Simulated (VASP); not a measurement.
Set up this calculation in VASP 6.6.1, as the native input.

| Property | Result |
| --- | --- |
| Task | electric field gradients |
| Functional | LDA |
| Potentials or basis | VASP PAW LDA potentials, release 64 (Tl_d, Bi_d) |
| Cutoff | 520 eV |
| k mesh | 9 × 9 × 9 |
| Occupations | fermi-dirac, width 0.05 eV |
| Spin | no spin polarisation |
| Dipole correction | no |
| Further INCAR settings | ALGO = Normal; EDIFF = 1e-08; NBANDS = 21 |

The structure of TlBi (rocksalt type) lies in POSCAR:

```
TlBi
1.0
    0.0000000000      3.2230284881      3.2230284881
    3.2230284881      0.0000000000      3.2230284881
    3.2230284881      3.2230284881      0.0000000000
Tl Bi
1 1
Direct
    0.0000000000      0.0000000000      0.0000000000
    0.5000000000      0.5000000000      0.5000000000
```

These files were run (other wordings do the same):

INCAR

```
SYSTEM = TlBi
  PREC = Accurate
  ENCUT = 520
  EDIFF = 1E-8
  ISMEAR = -1
  SIGMA = 0.05
  LREAL = .FALSE.
  LASPH = .TRUE.
  NELM = 100
  ALGO = Normal
  ISIF = 2
  LWAVE = .FALSE.
  LCHARG = .FALSE.
  GGA = CA
  LEFG = .TRUE.
  NBANDS = 21
```

KPOINTS

```
regular mesh
0
G
  9 9 9
  0 0 0
```

Potentials or basis: VASP PAW LDA potentials, release 64 (Tl_d, Bi_d).

Run with:

```bash
$ cat potpaw_LDA.64/Tl_d/POTCAR potpaw_LDA.64/Bi_d/POTCAR > POTCAR
$ mpirun -np 1 vasp_std > vasp.out
```

It gave:

```yaml
Pressure: -3.9 GPa
Band_gap_on_the_k_mesh: zero (bands 14 and 15 overlap by 2.49 eV)
Largest_electric_field_gradient_by_atom: zero within the noise of the run
```

Caveat: the cell stands under tension; spin-orbit coupling is left out, which moves the levels of the heavy elements.

It took 32 s on 1 thread of AMD EPYC 7R13 Processor (Zen 3), on a shared host, peak memory 0.17 GiB.
